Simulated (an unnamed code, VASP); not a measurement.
# Be2NbP3 in VASP and in the unnamed code

```
Be Nb P
1.0
     4.29856    0.00000    0.00000
    -2.14928    3.72267    0.00000
     0.00000    0.00000    9.06683
Be Nb P
2 1 3
Direct
  0.00000 0.00000 0.22591
  0.00000 0.00000 0.77409
  0.00000 0.00000 0.50000
  0.33333 0.66667 0.00000
  0.66667 0.33333 0.00000
  0.00000 0.00000 0.00000
```

Alike in both runs: functional PBE; k mesh 12 × 12 × 4; occupations gaussian, width 0.1 eV; collinear spin.

The unnamed code relaxed the structure, and its values are those at the end. VASP's run is a single point on that final structure, the one shown.

|  | VASP | unnamed code |
| --- | --- | --- |
| version | VASP 6.6.1 | unnamed code |
| potentials or method | VASP PAW PBE potentials, release 64 (Be, Nb_sv, P) | scalar-relativistic, plane waves, PAW |
| plane-wave cutoff (eV) | 600 | 420 |
| valence electrons in the cell | 32 | 32 |

The unnamed code gave:

```
gap on the k mesh at the Fermi level (eV)                     : none
pressure (GPa)                                                : 0.0
rms of the force components (eV/Å)                            : 0.002
net moment per atom (μB)                                      : 0.73
size of the moment on the site where the two differ most (μB) : 1.90
```

**Question.** What did VASP give for the same quantities?

**Answer.** gap on the k mesh at the Fermi level (eV): none; pressure (GPa): 0.0; rms of the force components (eV/Å): 0.004; net moment per atom (μB): 0.73; size of the moment on the site where the two differ most (μB): 2.31.

Site moments also hang on the region over which each program counts them. A gap of «none» marks a metal or a gap that the smearing closes.

Cost of the runs:

|  | VASP | unnamed code |
| --- | --- | --- |
| wall time | not given | 88 s |
| run on | 1 core | 1 thread |
| processor | Intel Xeon 6975P-C (Granite Rapids) | Intel Xeon Platinum 8581C (Emerald Rapids) |
| launch command | `mpirun -np 1 vasp_std > vasp.out` | `dft run input.yaml --threads 1 --pin off --max-ram 2560MiB --backend cpu --events-out ev --progress --plain --runs-dir out` |

Each time is that of a single run on a shared host, so it is rough. The unnamed code's time covers its whole relaxation, of 6 steps. The unnamed code was a development build. These times show the scale of the cost.
